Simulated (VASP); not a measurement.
A run of VASP 6.6.1 is set up as follows.

File INCAR:

```
SYSTEM = MnO2
ALGO = Normal
EDIFF = 1E-7
ENCUT = 520
GGA = PE
ISIF = 2
ISMEAR = -1
LASPH = .True.
LCHARG = .False.
LREAL = .False.
LWAVE = .False.
NBANDS = 34
NELM = 100
PREC = Accurate
SIGMA = 0.05
```

File KPOINTS:

```
k-points
0
Gamma
  6 6 9
  0 0 0
```

POSCAR

```
MnO2
1.0
    4.4004184607      0.0000000000      0.0000000000
    0.0000000000      4.4004184607      0.0000000000
    0.0000000000      0.0000000000      2.8670779400
Mn O
2 4
Direct
    0.5000000000      0.5000000000      0.5000000000
    0.0000000000      0.0000000000      0.0000000000
    0.8049161500      0.1950838500      0.5000000000
    0.6950838500      0.6950838500      0.0000000000
    0.1950838500      0.8049161500      0.5000000000
    0.3049161500      0.3049161500      0.0000000000
```

Potentials or basis: VASP PAW PBE potentials, release 64 (Mn_pv, O).

Launch:

```sh
$ cat potpaw_PBE.64/Mn_pv/POTCAR potpaw_PBE.64/O/POTCAR > POTCAR
$ mpirun -np 1 vasp_std > vasp.out
```

Question: Estimate the band gap on the k mesh.

Answer: Zero (bands 25 and 26 overlap by 0.95 eV).

Question: Predict the largest force.

Answer: 0.282 eV/Å.

Forces in eV/Å, atoms in the order of the input:
```
Mn   0.000  0.000  0.000
Mn   0.000  0.000  0.000
O   -0.200  0.200  0.000
O    0.200  0.200  0.000
O    0.200 -0.200  0.000
O   -0.200 -0.200  0.000
```

Caveat: the run has no spin polarisation; semilocal functionals often make such compounds metallic where correlation or magnetic order opens a gap, which also shifts bond lengths. Spin polarisation is off, so any magnetic state and its effect on volume and gap are missing.

Time and hardware: the PBE single point behind this (6 atoms in its input) needed 2.2 min of wall time on one MPI rank of Intel Xeon 8259CL. The host was shared with other jobs.
